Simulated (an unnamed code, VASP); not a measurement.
**One calculation of TaOs, two programs**

```
Ta Os
1.0
     2.88755   -0.22757    0.14025
    -0.99732    5.68640    0.14107
    -0.41284   -0.27241    8.05431
Ta Os
4 4
Direct
  0.62499 0.54164 0.53528
  0.62501 0.54169 0.96472
  0.12500 0.04167 0.46472
  0.12503 0.04167 0.03528
  0.84650 0.33029 0.25000
  0.90353 0.25305 0.75001
  0.40348 0.75307 0.25000
  0.34646 0.83027 0.74999
```

Change from the starting cell: the structure that the rattled cell fell into.

Alike in both runs: functional PBE; k mesh 6 × 4 × 2; occupations gaussian, width 0.1 eV; no spin polarisation.

The unnamed code relaxed the structure, and its values are those at the end. VASP's run is a single point on that final structure, the one shown.

|  | VASP | unnamed code |
| --- | --- | --- |
| version | VASP 6.6.1 | unnamed code |
| potentials or method | VASP PAW PBE potentials, release 64 (Ta_pv, Os), cutoff 520 eV | scalar-relativistic, plane waves, PAW |
| valence electrons in the cell | 76 | 116 |

|  | VASP | unnamed code | unnamed code less VASP |
| --- | --- | --- | --- |
| gap on the k mesh at the Fermi level (eV) | none | none | - |
| pressure (GPa) | -0.2 | -0.1 | +0.09 |
| rms of the force components (eV/Å) | 0.009 | 0.005 | -0.0036 |

A gap of «none» marks a metal or a gap that the smearing closes. VASP's potentials hold 76 valence electrons a cell and the unnamed code's 116, so a difference there can come from the potentials and not from the codes.

The k mesh is coarse, so the values compare programs but aren't converged. Neither program's run includes spin-orbit coupling.

Cost of the runs:

- unnamed code: 241 s of wall time on 1 thread of an Intel Xeon at 2.7 GHz, started by `dft run input.yaml --threads 1 --pin off --max-ram 2560MiB --backend cpu --events-out ev --progress --plain --runs-dir out`.

Each run was timed once on a shared host, so it is rough. The unnamed code's time covers its whole relaxation, of 12 steps. The unnamed code was a development build. These times show the scale of the cost.
